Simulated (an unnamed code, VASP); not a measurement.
# Two plane-wave programs on MgSe

```
Mg Se
1.0
     0.00000    2.99822    2.92510
     2.99822    0.00000    2.92510
     2.99822    2.99822    0.00000
Mg Se
1 1
Cartesian
  0.0000 0.0000 0.0000
  1.4991 1.4991 1.4626
```

Alike in both runs: task single point; functional PBEsol; k mesh 6 × 6 × 6; no spin polarisation.

|  | VASP | unnamed code |
| --- | --- | --- |
| version | VASP 6.6.1 | unnamed code |
| potentials or method | VASP PAW PBE potentials, release 64 (Mg, Se), cutoff 600 eV | scalar-relativistic, plane waves, PAW |
| occupations | gaussian, width 0.01 eV | fixed |
| valence electrons in the cell | 8 | 26 |

```csv
,VASP,unnamed code,unnamed code less VASP
gap on the k mesh at the Fermi level (eV),2.45,2.45,-0.002
least direct gap on the mesh (eV),2.45,2.45,-0.002
```

VASP's potentials were made for PBE, not for PBEsol, and the unnamed code warns of the same on its side. VASP's potentials hold 8 valence electrons a cell and the unnamed code's 26, so a difference there can come from the potentials and not from the codes.

Run times:

|  | VASP | unnamed code |
| --- | --- | --- |
| wall time | not given | 2.5 s |
| run on | 1 core | 4 threads |
| processor | AMD EPYC 9R45 (Zen 5) | Intel Xeon Platinum 8375C (Ice Lake) |
| launch command | `mpirun -np 1 vasp_std > vasp.out` | `dft run input.yaml --threads 4 --pin off --max-ram 10240MiB --backend cpu --events-out ev --progress --plain --runs-dir out` |

Each time is that of a single run on a shared host, so it is rough. A run may also have computed things that aren't shown. The unnamed code was a development build. These times show the scale of the cost.
